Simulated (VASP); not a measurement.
Wanted: the native input for a VASP 6.6.1 run.

```yaml
Task: single point
Functional: PBE
Potentials_or_basis: VASP PAW PBE potentials, release 64 (Ga_d, Sn_d, O)
Cutoff: 600 eV
k_mesh: 4 × 4 × 1
Occupations: gaussian, width 0.15 eV
Spin: no spin polarisation
Dipole_correction: no
Further_INCAR_settings: ALGO = Normal; EDIFF = 1e-06; NBANDS = 56
```

The structure of Ga2SnO lies in POSCAR:

```
Ga2SnO
1.0
    4.2424193267     -0.0000000032      0.0000000000
   -2.1212096606      3.6740429120      0.0000000000
    0.0000000000      0.0000000000     12.6726570576
Ga Sn O
4 2 2
Direct
    0.6666666667      0.3333333333      0.6089588802
    0.6666666667      0.3333333333      0.8910411198
    0.3333333333      0.6666666667      0.1089588802
    0.3333333333      0.6666666667      0.3910411198
    0.0000000000      0.0000000000      0.5000000000
    0.0000000000      0.0000000000      0.0000000000
    0.6666666667      0.3333333333      0.7500000000
    0.3333333333      0.6666666667      0.2500000000
```

The cell was generated, and may not be a known phase.

One way to write it, as run:

INCAR

```
  PREC = Accurate
  ENCUT = 600
  EDIFF = 1E-6
  ISMEAR = 0
  SIGMA = 0.15
  LREAL = False
  LASPH = True
  NELM = 120
  ALGO = Normal
  ISIF = 2
  LWAVE = False
  LCHARG = False
  GGA = PE
  NBANDS = 56
  GGA_COMPAT = False
```

KPOINTS

```
regular mesh
0
Gamma
  4 4 1
```

Potentials or basis: VASP PAW PBE potentials, release 64 (Ga_d, Sn_d, O).

Run with:

```console
$ cat potpaw_PBE.64/Ga_d/POTCAR potpaw_PBE.64/Sn_d/POTCAR potpaw_PBE.64/O/POTCAR > POTCAR
$ mpirun -np 1 vasp_std > vasp.out
```

Results of the run:

| Property | Result |
| --- | --- |
| Pressure | 0.6 GPa |
| Largest force | 0.039 eV/Å |
| Band gap on the k mesh | zero (bands 46 and 47 overlap by 1.94 eV) |

Caveat: the k points lie up to 0.50 Å⁻¹ apart, too coarse for converged energies and pressures of a metal; spin-orbit coupling is left out, which moves the levels of the heavy elements.

It took 2 min on 1 thread of Intel Xeon 8481C, on a shared host, peak memory 0.39 GiB.
